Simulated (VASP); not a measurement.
# Al2GaN3 (I4/mmm) in VASP: further runs

Runs on Al2GaN3. Level: PBE. Tasks: single point.

All numbers are computed with VASP 6.6.1; they aren't measurements. Logs are shortened: lines on timing, memory, paths and dates and some standing lists are left out, and cuts for length are marked.

## (1) The cell of the first run

It takes space group I4/mmm (No. 139, tetragonal). The conventional cell has a = 3.362 Å, b = 3.362 Å, c = 14.266 Å, α = 90.00°, β = 90.00°, γ = 90.00°. Al (site symmetry 4mm) has 6 N at 2.38 Å within 3.1 Å. Ga (site symmetry 4/mmm) has 6 N at 2.38 Å within 3.1 Å. N (site symmetry 4mm) has 5 Al at 2.38 Å and 1 Ga at 2.38 Å within 3.1 Å. Within 3.1 Å of N (site symmetry 4/mmm) lie 4 Ga at 2.38 Å and 2 Al at 2.38 Å.

## (2) Single point, PBE

File INCAR:

```
PREC     = Accurate       # precision mode
ENCUT    = 520            # plane-wave cutoff, eV
EDIFF    = 1E-6           # SCF threshold, eV
ISMEAR   = 0              # smearing method
SIGMA    = 0.1            # smearing width, eV
LREAL    = F              # projectors in reciprocal space
LASPH    = T              # aspherical terms in the spheres
NELM     = 60             # most SCF steps
ALGO     = Normal         # electronic algorithm
ISIF     = 2              # what is computed and relaxed
LWAVE    = F              # write WAVECAR
LCHARG   = F              # write CHGCAR
GGA      = PE             # functional
NBANDS   = 26             # bands
```

File KPOINTS:

```
Automatic mesh
0
Gamma
  8 8 8
```

File POSCAR:

```
Al2GaN3
1.0
   -1.6812184300      1.6812184300      7.1328057100
    1.6812184300     -1.6812184300      7.1328057100
    1.6812184300      1.6812184300     -7.1328057100
Al Ga N
2 1 3
Direct
    0.8333333300      0.8333333300      0.0000000000
    0.1666666700      0.1666666700      0.0000000000
    0.5000000000      0.5000000000      0.0000000000
    0.6666666700      0.6666666700      0.0000000000
    0.3333333300      0.3333333300      0.0000000000
    0.0000000000      0.0000000000      0.0000000000
```

Potentials or basis: VASP PAW PBE potentials, release 64 (Al, Ga_d, N).

The run is started by

```bash
$ cat potpaw_PBE.64/Al/POTCAR potpaw_PBE.64/Ga_d/POTCAR potpaw_PBE.64/N/POTCAR > POTCAR
$ mpirun -np 1 vasp_std > vasp.out
```

OUTCAR:

```text
PREC = Accurate
   ENCUT = 520
   EDIFF = 1E-6
   ISMEAR = 0
   LREAL = F
   LASPH = T
   NELM = 60
   ISIF = 2
   GGA = PE

 ion  position               nearest neighbor table
   1  0.833  0.833  0.000-   4 2.38   5 2.38   5 2.38   5 2.38   5 2.38   6 2.38   2 3.36   2 3.36
                             2 3.36   2 3.36
   2  0.167  0.167  0.000-   5 2.38   4 2.38   4 2.38   4 2.38   4 2.38   6 2.38   1 3.36   1 3.36
                             1 3.36   1 3.36
   3  0.500  0.500  0.000-
   4  0.667  0.667  0.000-   1 2.38   2 2.38   2 2.38   2 2.38   2 2.38
   5  0.333  0.333  0.000-   2 2.38   1 2.38   1 2.38   1 2.38   1 2.38
   6  0.000  0.000  0.000-   1 2.38   2 2.38

  LATTYP: Found a body centered tetragonal cell.
 ALAT       =     3.3624368600
 C/A-ratio  =     4.2426406841

  Lattice vectors:

 A1 = (  -1.6812184300,   1.6812184300,   7.1328057100)
 A2 = (   1.6812184300,  -1.6812184300,   7.1328057100)
 A3 = (   1.6812184300,   1.6812184300,  -7.1328057100)

Analysis of symmetry for initial positions (statically):
=====================================================================
 Subroutine PRICEL returns:
 Original cell was already a primitive cell.

 Routine SETGRP: Setting up the symmetry group for a
 body centered tetragonal supercell.

 Subroutine GETGRP returns: Found 16 space group operations
 (whereof 16 operations were pure point group operations)
 out of a pool of 16 trial point group operations.

The static configuration has the point symmetry D_4h.

Analysis of symmetry for dynamics (positions and initial velocities):
=====================================================================
 Subroutine PRICEL returns:
 Original cell was already a primitive cell.

 Routine SETGRP: Setting up the symmetry group for a
 body centered tetragonal supercell.

 Subroutine GETGRP returns: Found 16 space group operations
 (whereof 16 operations were pure point group operations)
 out of a pool of 16 trial point group operations.

The dynamic configuration has the point symmetry D_4h.

 Subroutine INISYM returns: Found 16 space group operations
 (whereof 16 operations are pure point group operations),
 and found     1 'primitive' translations

----------------------------------------------------------------------------------------

                                     Primitive cell

  volume of cell :      80.6434

  direct lattice vectors                    reciprocal lattice vectors
[... 97 lines left out ...]
   EDIFFG = 0.1E-04   stopping-criterion for IOM
   NSW    =      0    number of steps for IOM
   IBRION =     -1    ionic relax: 0-MD 1-quasi-New 2-CG
   NFREE  =      0    steps in history (QN), initial steepest desc. (CG)
   ISIF   =      2    stress and relaxation
   ISYM   =      2    0-nonsym 1-usesym 2-fastsym
   POTIM  = 0.5000    time-step for ionic-motion
   TEBEG  =    0.0;   TEEND  =   0.0 temperature during run
   PSTRESS=    0.0 pullay stress
   NELECT =      34.0000    total number of electrons
   NUPDOWN=      -1.0000    fix difference up-down
   EMIN   =  10.00;   EMAX   =-10.00  energy-range for DOS
   EFERMI =   0.00;   METHOD = LEGACY
   ISMEAR =     0;   SIGMA  =   0.10  broadening in eV -4-tet -1-fermi 0-gaus
   EFERMI_NEDOS =   21; number of points for ismear=-14 and -15
   IALGO  =     38    algorithm
   IMIX   =      4    mixing-type and parameters
     AMIX     =   0.40;   BMIX     =  1.00
     AMIX_MAG =   1.60;   BMIX_MAG =  1.00
  volume/ion in A,a.u.               =      13.44        90.70
  Fermi-wavevector in a.u.,A,eV,Ry     =   1.227566  2.319764 20.502874  1.506919
  Thomas-Fermi vector in A             =   2.362525
   LORBIT       =      0    0 simple, 1 ext, 2 COOP (PROOUT), +10 PAW based schemes
   GGA     = PE    functional components
   LHFCALC =     F    Hartree Fock is set to
   AEXX    =    0.0000 exact exchange contribution
   IVDW    =     0    specifies the selected vdW correction
   LEPSILON=     F    determine dielectric tensor
   LRPA    =     F    only Hartree local field effects (RPA)
 non-spin polarized calculation
 Gauss-broadening in eV      SIGMA  =   0.10
  energy-cutoff  :      520.00
  volume of cell :       80.64
 maximum number of plane-waves:      2191
   NGX = 27   NGY = 27   NGZ = 27

 number of electron      34.0000007 magnetization

 Free energy of the ion-electron system (eV)
  ---------------------------------------------------
  ext. energy  EPLUGINS =         0.00000000
  ---------------------------------------------------
  free energy    TOTEN  =       -35.15125642 eV

  energy without entropy =      -35.14910784  energy(sigma->0) =      -35.15018213

 E-fermi :   4.6394     XC(G=0): -10.5288

 val. band max:        4.5947391604   @ k =   0.5000   0.5000   0.0000
 cond. band min:       4.6532793506   @ k =   0.5000   0.5000   0.5000
 fundamental gap:      0.0585401902
 Fermi energy:         4.6393551889

 k-point     1 :       0.0000    0.0000    0.0000
  band No.  band energies     occupation
      1      -9.8016      2.00000
      2      -9.5735      2.00000
      3      -9.5734      2.00000
      4      -9.4962      2.00000
      5      -9.4962      2.00000
      6      -9.4852      2.00000
[... 685 lines left out ...]
     25      12.4819      0.00000
     26      12.8764      0.00000

 [... further k-points ...]

------------------------ aborting loop because EDIFF is reached ----------------------------------------

  FORCE on cell =-STRESS in cart. coord.  units (eV):
  Direction    XX          YY          ZZ          XY          YZ          ZX
  --------------------------------------------------------------------------------------
  -------------------------------------------------------------------------------------
  Total      -19.9299352    -19.9299352    -19.7642823      0.0000000      0.0000000      0.0000000
  in kB     -395.9567937   -395.9567937   -392.6656954      0.0000000      0.0000000      0.0000000
  external PRESSURE =    -394.8597609 kB  Pullay stress =       0.0000000 kB

 VOLUME and BASIS-vectors are now :
 -----------------------------------------------------------------------------
  energy-cutoff  :      520.00
  volume of cell :       80.64
      direct lattice vectors                 reciprocal lattice vectors
    -1.681218430  1.681218430  7.132805710     0.000000000  0.297403354  0.070098643
     1.681218430 -1.681218430  7.132805710     0.297403354  0.000000000  0.070098643
     1.681218430  1.681218430 -7.132805710     0.297403354  0.297403354  0.000000000

 POSITION                                       TOTAL-FORCE (eV/Angst)
 -----------------------------------------------------------------------------------
      0.00000      0.00000     11.88801         0.000000      0.000000      0.057073
      0.00000      0.00000      2.37760         0.000000      0.000000     -0.057073
      0.00000      0.00000      7.13281         0.000000      0.000000     -0.000000
      0.00000      0.00000      9.51041        -0.000000     -0.000000      0.396112
      0.00000      0.00000      4.75520        -0.000000     -0.000000     -0.396112
      0.00000      0.00000      0.00000         0.000000      0.000000      0.000000
 -----------------------------------------------------------------------------------
    total drift:                                0.000000     -0.000000      0.000000

  FREE ENERGIE OF THE ION-ELECTRON SYSTEM (eV)
  ---------------------------------------------------
  free  energy   TOTEN  =       -35.1512564239 eV

  energy  without entropy=      -35.1491078411  energy(sigma->0) =      -35.15018213
```

OSZICAR:

```text
N       E                     dE             d eps       ncg     rms          rms(c)
DAV:   1     0.225572341561E+03    0.22557E+03   -0.15177E+04  3188   0.160E+03
DAV:   2    -0.432115603357E+01   -0.22989E+03   -0.20951E+03  3500   0.394E+02
DAV:   3    -0.383987817613E+02   -0.34078E+02   -0.32740E+02  3738   0.115E+02
DAV:   4    -0.398908980702E+02   -0.14921E+01   -0.14788E+01  3928   0.262E+01
DAV:   5    -0.399354424261E+02   -0.44544E-01   -0.44470E-01  4226   0.427E+00    0.116E+01
DAV:   6    -0.353137454002E+02    0.46217E+01   -0.17191E+01  4590   0.364E+01    0.462E+00
DAV:   7    -0.352169079982E+02    0.96837E-01   -0.13957E+00  3676   0.862E+00    0.276E+00
DAV:   8    -0.351842959424E+02    0.32612E-01   -0.50252E-01  3800   0.432E+00    0.153E+00
DAV:   9    -0.351518078935E+02    0.32488E-01   -0.67421E-02  4362   0.194E+00    0.587E-01
DAV:  10    -0.351510252605E+02    0.78263E-03   -0.12163E-02  3918   0.653E-01    0.327E-01
DAV:  11    -0.351514428999E+02   -0.41764E-03   -0.32716E-03  4262   0.284E-01    0.144E-01
DAV:  12    -0.351512789492E+02    0.16395E-03   -0.31427E-04  4048   0.114E-01    0.680E-02
DAV:  13    -0.351512605422E+02    0.18407E-04   -0.84742E-05  3972   0.506E-02    0.254E-02
DAV:  14    -0.351512571130E+02    0.34292E-05   -0.87011E-06  4242   0.166E-02    0.757E-03
DAV:  15    -0.351512564239E+02    0.68911E-06   -0.18176E-06  3170   0.958E-03
   1 F= -.35151256E+02 E0= -.35150182E+02  d E =-.214858E-02
```

Wall time 3.8 min (1 thread of Intel Xeon 6975P-C (Granite Rapids), shared host); peak memory 0.48 GiB.

What came out:

```yaml
Free_energy: -35.1513 eV
Pressure: -39.5 GPa
Largest_force: 0.396 eV/Å
Band_gap_on_the_k_mesh: zero (bands 17 and 18 overlap by 0.08 eV)
```

Forces in eV/Å, atoms in the order of the input:
```
Al   0.000  0.000  0.057
Al   0.000  0.000 -0.057
Ga   0.000  0.000  0.000
N    0.000  0.000  0.396
N    0.000  0.000 -0.396
N    0.000  0.000  0.000
```

Caveat: the cell stands under tension; semilocal functionals underestimate gaps, so a narrow gap can read as zero.

(Part 1 of 2 ends here.)
